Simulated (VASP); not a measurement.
# MgF (Cmcm) in VASP: further runs

The runs below take MgF through single point, relaxation of cell and atoms, with PBE.

Program: VASP 6.6.1. These are calculated values, not measurements. Logs are shortened: lines on timing, memory, paths and dates and some standing lists are left out, and cuts for length are marked.

## (1) The cell of the first run

Symmetry: Cmcm, No. 63, orthorhombic system. Conventional cell: a = 2.850 Å, b = 15.052 Å, c = 2.855 Å, α = 90.00°, β = 90.00°, γ = 90.00°. Within 2.9 Å of Mg (site symmetry m2m) lie 4 F at 2.22 Å and 4 Mg at 2.85 to 2.86 Å. F (site symmetry m2m) has 4 Mg at 2.22 Å and 4 F at 2.85 to 2.86 Å within 2.9 Å.

## (2) Single point, PBE

Contents of INCAR:

```
PREC = Accurate
ENCUT = 520
EDIFF = 1E-7
ISMEAR = 0
SIGMA = 0.1
LREAL = False
LASPH = True
NELM = 100
ALGO = Normal
ISIF = 2
LWAVE = False
LCHARG = True
GGA = PE
LELF = True
LVHAR = True
NBANDS = 17
```

Contents of KPOINTS:

```
Automatic mesh
0
Gamma
  6 6 6
```

Contents of POSCAR:

```
MgF
1.0
    1.4250289432     -7.5259118073      0.0000000000
    1.4250289432      7.5259118073      0.0000000000
    0.0000000000      0.0000000000      2.8554607122
Mg F
2 2
Direct
    0.3330678513      0.6669321487      0.7500000000
    0.6669321487      0.3330678513      0.2500000000
    0.1060958296      0.8939041704      0.7500000000
    0.8939041704      0.1060958296      0.2500000000
```

Potentials or basis: VASP PAW PBE potentials, release 64 (Mg, F).

The run is started by

```sh
> cat potpaw_PBE.64/Mg/POTCAR potpaw_PBE.64/F/POTCAR > POTCAR
> mpirun -np 1 vasp_std > vasp.out
```

OUTCAR:

```text
PREC = Accurate
   ENCUT = 520
   EDIFF = 1E-7
   ISMEAR = 0
   LREAL = False
   LASPH = True
   NELM = 100
   ISIF = 2
   GGA = PE

 ion  position               nearest neighbor table
   1  0.333  0.667  0.750-   4 2.22   4 2.22   4 2.22   4 2.22   2 3.21   2 3.21   2 3.21   2 3.21

   2  0.667  0.333  0.250-   3 2.22   3 2.22   3 2.22   3 2.22   1 3.21   1 3.21   1 3.21   1 3.21

   3  0.106  0.894  0.750-   2 2.22   2 2.22   2 2.22   2 2.22
   4  0.894  0.106  0.250-   1 2.22   1 2.22   1 2.22   1 2.22

  LATTYP: Found a base centered orthorhombic cell.
 ALAT       =     2.8500578864
 B/A-ratio  =     5.2812343519
 C/A-ratio  =     1.0018956898

  Lattice vectors:

 A1 = (   1.4250289432,  -7.5259118073,   0.0000000000)
 A2 = (   1.4250289432,   7.5259118073,   0.0000000000)
 A3 = (   0.0000000000,   0.0000000000,   2.8554607122)

Analysis of symmetry for initial positions (statically):
=====================================================================
 Subroutine PRICEL returns:
 Original cell was already a primitive cell.

 Routine SETGRP: Setting up the symmetry group for a
 base centered orthorhombic supercell.

 Subroutine GETGRP returns: Found  8 space group operations
 (whereof  4 operations were pure point group operations)
 out of a pool of  8 trial point group operations.

The static configuration has the point symmetry C_2h.
 The point group associated with its full space group is D_2h.

Analysis of symmetry for dynamics (positions and initial velocities):
=====================================================================
 Subroutine PRICEL returns:
 Original cell was already a primitive cell.

 Routine SETGRP: Setting up the symmetry group for a
 base centered orthorhombic supercell.

 Subroutine GETGRP returns: Found  8 space group operations
 (whereof  4 operations were pure point group operations)
 out of a pool of  8 trial point group operations.

The dynamic configuration has the point symmetry C_2h.
 The point group associated with its full space group is D_2h.

 Subroutine INISYM returns: Found  8 space group operations
 (whereof  4 operations are pure point group operations),
 and found     1 'primitive' translations

----------------------------------------------------------------------------------------

                                     Primitive cell

  volume of cell :      61.2476

  direct lattice vectors                    reciprocal lattice vectors
     1.425028943 -7.525911807  0.000000000     0.350870066 -0.066437133  0.000000000
     1.425028943  7.525911807  0.000000000     0.350870066  0.066437133  0.000000000
     0.000000000  0.000000000  2.855460712     0.000000000  0.000000000  0.350206184

  length of vectors
     7.659638113  7.659638113  2.855460712     0.357104601  0.357104601  0.350206184

  position of ions in fractional coordinates (direct lattice)
     0.333067851  0.666932149  0.750000000
     0.666932149  0.333067851  0.250000000
     0.106095830  0.893904170  0.750000000
     0.893904170  0.106095830  0.250000000

  ion indices of the primitive-cell ions
   primitive index   ion index
                 1           1
                 2           2
                 3           3
                 4           4

----------------------------------------------------------------------------------------

 KPOINTS: Automatic mesh

Automatic generation of k-mesh.
 Grid dimensions read from file:
 generate k-points for:    6    6    6

 Generating k-lattice:

  Cartesian coordinates                     Fractional coordinates (reciprocal lattice)
     0.058478344 -0.011072855  0.000000000     0.166666667  0.000000000  0.000000000
     0.058478344  0.011072855  0.000000000     0.000000000  0.166666667  0.000000000
     0.000000000  0.000000000  0.058367697     0.000000000  0.000000000  0.166666667

  Length of vectors
     0.059517434  0.059517434  0.058367697

  Shift w.r.t. Gamma in fractional coordinates (k-lattice)
     0.000000000  0.000000000  0.000000000

 Subroutine IBZKPT returns following result:
 ===========================================

 Found     52 irreducible k-points:

 Following reciprocal coordinates:
            Coordinates               Weight
  0.000000  0.000000  0.000000      1.000000
  0.166667  0.000000  0.000000      4.000000
  0.333333  0.000000  0.000000      4.000000
  0.500000  0.000000  0.000000      2.000000
  0.166667  0.166667  0.000000      2.000000
  0.333333  0.166667  0.000000      4.000000
[... 16 lines left out ...]
  0.333333  0.333333  0.166667      4.000000
  0.500000  0.333333  0.166667      8.000000
 [... further k-points ...]
   k-points           NKPTS =     52   k-points in BZ     NKDIM =     52   number of bands    NBANDS=     17
   number of dos      NEDOS =    301   number of ions     NIONS =      4
   total plane-waves  NPLWV =  86400
   dimension x,y,z NGX =    60 NGY =   60 NGZ =   24
   dimension x,y,z NGXF=   120 NGYF=  120 NGZF=   48
   ions per type =               2   2
   NGX,Y,Z   is equivalent  to a cutoff of  13.02, 13.02, 13.97 a.u.
   NGXF,Y,Z  is equivalent  to a cutoff of  26.04, 26.04, 27.95 a.u.
 SYSTEM =  unknown system
   PREC   = accura    normal or accurate (medium, high low for compatibility)
   ISTART =      0    job   : 0-new  1-cont  2-samecut
   ICHARG =      2    charge: 1-file 2-atom 10-const
   ISPIN  =      1    spin polarized calculation?
   LNONCOLLINEAR =      F non collinear calculations
   LSORBIT =      F    spin-orbit coupling
   LASPH  =      T    aspherical Exc in radial PAW
   ENCUT  =  520.0 eV  38.22 Ry    6.18 a.u.  14.24 14.24  5.31*2*pi/ulx,y,z
   NELM   =    100;   NELMIN=  2; NELMDL= -5     # of ELM steps
   EDIFF  = 0.1E-06   stopping-criterion for ELM
   LREAL  =      F    real-space projection
   EDIFFG = 0.1E-05   stopping-criterion for IOM
   NSW    =      0    number of steps for IOM
   IBRION =     -1    ionic relax: 0-MD 1-quasi-New 2-CG
   NFREE  =      0    steps in history (QN), initial steepest desc. (CG)
   ISIF   =      2    stress and relaxation
   ISYM   =      2    0-nonsym 1-usesym 2-fastsym
   POTIM  = 0.5000    time-step for ionic-motion
   TEBEG  =    0.0;   TEEND  =   0.0 temperature during run
   PSTRESS=    0.0 pullay stress
   NELECT =      18.0000    total number of electrons
   NUPDOWN=      -1.0000    fix difference up-down
   EMIN   =  10.00;   EMAX   =-10.00  energy-range for DOS
   EFERMI =   0.00;   METHOD = LEGACY
   ISMEAR =     0;   SIGMA  =   0.10  broadening in eV -4-tet -1-fermi 0-gaus
   EFERMI_NEDOS =   21; number of points for ismear=-14 and -15
   IALGO  =     38    algorithm
   IMIX   =      4    mixing-type and parameters
     AMIX     =   0.40;   BMIX     =  1.00
     AMIX_MAG =   1.60;   BMIX_MAG =  1.00
  volume/ion in A,a.u.               =      15.31       103.33
  Fermi-wavevector in a.u.,A,eV,Ry     =   1.088435  2.056845 16.118709  1.184692
  Thomas-Fermi vector in A             =   2.224617
   LORBIT       =      0    0 simple, 1 ext, 2 COOP (PROOUT), +10 PAW based schemes
   GGA     = PE    functional components
   LHFCALC =     F    Hartree Fock is set to
   AEXX    =    0.0000 exact exchange contribution
   IVDW    =     0    specifies the selected vdW correction
   LEPSILON=     F    determine dielectric tensor
   LRPA    =     F    only Hartree local field effects (RPA)
 non-spin polarized calculation
 Gauss-broadening in eV      SIGMA  =   0.10
  energy-cutoff  :      520.00
  volume of cell :       61.25
 maximum number of plane-waves:      1670
 NGX is ok and might be reduce to    60

 number of electron      18.0000000 magnetization

 Free energy of the ion-electron system (eV)
  ---------------------------------------------------
  ext. energy  EPLUGINS =         0.00000000
  ---------------------------------------------------
  free energy    TOTEN  =       -15.36537980 eV

  energy without entropy =      -15.35709510  energy(sigma->0) =      -15.36123745

 E-fermi :   3.3160     XC(G=0):  -8.6025

 val. band max:        3.3016329610   @ k =  -0.3333   0.3333   0.0000
 cond. band min:       3.7195379806   @ k =  -0.1667   0.1667   0.0000
 fundamental gap:      0.4179050196
 Fermi energy:         3.3159989669

 k-point     1 :       0.0000    0.0000    0.0000
  band No.  band energies     occupation
      1     -22.5374      2.00000
      2     -22.5049      2.00000
      3      -4.8740      2.00000
      4      -3.9030      2.00000
      5      -3.3422      2.00000
      6      -3.3272      2.00000
[... 9 lines left out ...]
     16      14.5596      0.00000
     17      14.6316      0.00000

 k-point     2 :       0.1667    0.0000    0.0000
  band No.  band energies     occupation
      1     -22.4716      2.00000
      2     -22.4423      2.00000
      3      -4.6962      2.00000
      4      -4.0117      2.00000
      5      -3.9279      2.00000
      6      -3.7051      2.00000
[... 9 lines left out ...]
     16      14.1932      0.00000
     17      14.9596      0.00000

 k-point     3 :       0.3333    0.0000    0.0000
  band No.  band energies     occupation
      1     -22.3366      2.00000
      2     -22.3124      2.00000
      3      -5.0868      2.00000
      4      -4.9567      2.00000
      5      -4.0406      2.00000
      6      -3.6056      2.00000
[... 9 lines left out ...]
     16      13.3848      0.00000
     17      14.3404      0.00000

 k-point     4 :       0.5000    0.0000    0.0000
  band No.  band energies     occupation
      1     -22.2670      2.00000
      2     -22.2456      2.00000
      3      -5.4885      2.00000
      4      -5.3999      2.00000
      5      -3.7822      2.00000
      6      -3.5405      2.00000
[... 9 lines left out ...]
     16      12.5504      0.00000
     17      14.8509      0.00000

 k-point     5 :       0.1667    0.1667    0.0000
  band No.  band energies     occupation
      1     -22.3373      2.00000
      2     -22.3119      2.00000
      3      -5.0961      2.00000
      4      -4.9448      2.00000
      5      -4.0725      2.00000
      6      -3.5687      2.00000
[... 9 lines left out ...]
     16      13.6006      0.00000
     17      14.0277      0.00000

 k-point     6 :       0.3333    0.1667    0.0000
  band No.  band energies     occupation
      1     -22.2672      2.00000
      2     -22.2454      2.00000
      3      -5.4887      2.00000
      4      -5.3998      2.00000
      5      -3.7824      2.00000
      6      -3.5403      2.00000
[... 9 lines left out ...]
     16      13.2019      0.00000
     17      14.5351      0.00000

 k-point     7 :       0.5000    0.1667    0.0000
  band No.  band energies     occupation
      1     -22.3354      2.00000
      2     -22.3137      2.00000
      3      -5.0615      2.00000
      4      -4.9871      2.00000
      5      -3.9540      2.00000
      6      -3.7025      2.00000
[... 9 lines left out ...]
     16      14.1329      0.00000
     17      14.7779      0.00000

 k-point     8 :      -0.3333    0.1667    0.0000
  band No.  band energies     occupation
      1     -22.4698      2.00000
      2     -22.4440      2.00000
      3      -4.6385      2.00000
      4      -4.0537      2.00000
      5      -3.9322      2.00000
      6      -3.7514      2.00000
[... 9 lines left out ...]
     16      14.2576      0.00000
     17      14.9618      0.00000
[... 203 lines left out ...]
      1     -22.2155      2.00000
      2     -22.1967      2.00000
      3      -5.3438      2.00000
      4      -5.2655      2.00000
      5      -3.7015      2.00000
      6      -3.6965      2.00000
[... 9 lines left out ...]
     16      12.8411      0.00000
     17      13.4057      0.00000

 k-point    20 :       0.5000    0.1667    0.1667
  band No.  band energies     occupation
      1     -22.2802      2.00000
      2     -22.2612      2.00000
      3      -4.9356      2.00000
      4      -4.8718      2.00000
      5      -3.8805      2.00000
      6      -3.7551      2.00000
[... 9 lines left out ...]
     16      13.2505      0.00000
     17      14.1881      0.00000

 k-point    21 :      -0.3333    0.1667    0.1667
  band No.  band energies     occupation
      1     -22.4078      2.00000
      2     -22.3853      2.00000
      3      -4.5096      2.00000
      4      -4.0643      2.00000
      5      -3.9268      2.00000
      6      -3.7497      2.00000
[... 9 lines left out ...]
     16      13.2965      0.00000
     17      15.4855      0.00000

 k-point    22 :      -0.1667    0.1667    0.1667
  band No.  band energies     occupation
      1     -22.4707      2.00000
      2     -22.4447      2.00000
      3      -4.6632      2.00000
      4      -4.0651      2.00000
      5      -3.9223      2.00000
      6      -3.7206      2.00000
[... 9 lines left out ...]
     16      14.0928      0.00000
     17      15.0278      0.00000

 k-point    23 :       0.3333    0.3333    0.1667
  band No.  band energies     occupation
      1     -22.2796      2.00000
      2     -22.2618      2.00000
      3      -4.9070      2.00000
      4      -4.9027      2.00000
      5      -3.8473      2.00000
      6      -3.7583      2.00000
[... 9 lines left out ...]
     16      13.1329      0.00000
     17      14.5263      0.00000

 k-point    24 :       0.5000    0.3333    0.1667
  band No.  band energies     occupation
      1     -22.4060      2.00000
      2     -22.3871      2.00000
      3      -4.4781      2.00000
      4      -4.0669      2.00000
      5      -3.9209      2.00000
      6      -3.7487      2.00000
[... 9 lines left out ...]
     16      14.3506      0.00000
     17      15.4608      0.00000

 [... further k-points ...]

------------------------ aborting loop because EDIFF is reached ----------------------------------------

  FORCE on cell =-STRESS in cart. coord.  units (eV):
  Direction    XX          YY          ZZ          XY          YZ          ZX
  --------------------------------------------------------------------------------------
  -------------------------------------------------------------------------------------
  Total       -0.1518075     -0.0710830     -0.1223245      0.0000000      0.0000000      0.0000000
  in kB       -3.9711353     -1.8594630     -3.1998899      0.0000000      0.0000000      0.0000000
  external PRESSURE =      -3.0101627 kB  Pullay stress =       0.0000000 kB

 VOLUME and BASIS-vectors are now :
 -----------------------------------------------------------------------------
  energy-cutoff  :      520.00
  volume of cell :       61.25
      direct lattice vectors                 reciprocal lattice vectors
     1.425028943 -7.525911807  0.000000000     0.350870066 -0.066437133  0.000000000
     1.425028943  7.525911807  0.000000000     0.350870066  0.066437133  0.000000000
     0.000000000  0.000000000  2.855460712     0.000000000  0.000000000  0.350206184

 POSITION                                       TOTAL-FORCE (eV/Angst)
 -----------------------------------------------------------------------------------
      1.42503      2.51263      2.14160         0.000000     -0.009249      0.000000
      1.42503     -2.51263      0.71387         0.000000      0.009249      0.000000
      1.42503      5.92898      2.14160         0.000000     -0.018424     -0.000000
      1.42503     -5.92898      0.71387         0.000000      0.018424     -0.000000
 -----------------------------------------------------------------------------------
    total drift:                                0.000000      0.000000     -0.000000

  FREE ENERGIE OF THE ION-ELECTRON SYSTEM (eV)
  ---------------------------------------------------
  free  energy   TOTEN  =       -15.3653797954 eV

  energy  without entropy=      -15.3570950965  energy(sigma->0) =      -15.36123745
```

Wall time 74 s (1 thread of Intel Xeon Platinum 8488C (Sapphire Rapids), shared host); peak memory 0.29 GiB.

Results:

| Quantity | Value |
| --- | --- |
| Free energy | -15.3654 eV |
| Pressure | -0.3 GPa |
| Largest force | 0.018 eV/Å |
| Band gap on the k mesh | zero (bands 9 and 10 overlap by 3.07 eV) |

Forces in eV/Å, atoms in the order of the input:
```
Mg   0.000 -0.009  0.000
Mg   0.000  0.009  0.000
F    0.000 -0.018  0.000
F    0.000  0.018  0.000
```

Stress tensor (GPa, compression positive):
```
-0.40  0.00  0.00
 0.00 -0.19  0.00
 0.00  0.00 -0.32
```

Caveat: the k points lie up to 0.37 Å⁻¹ apart, too coarse for converged energies and pressures of a metal.

[end of part 1 of 2]

The gap in the log of VASP goes by the Fermi energy; the results here count the filled bands.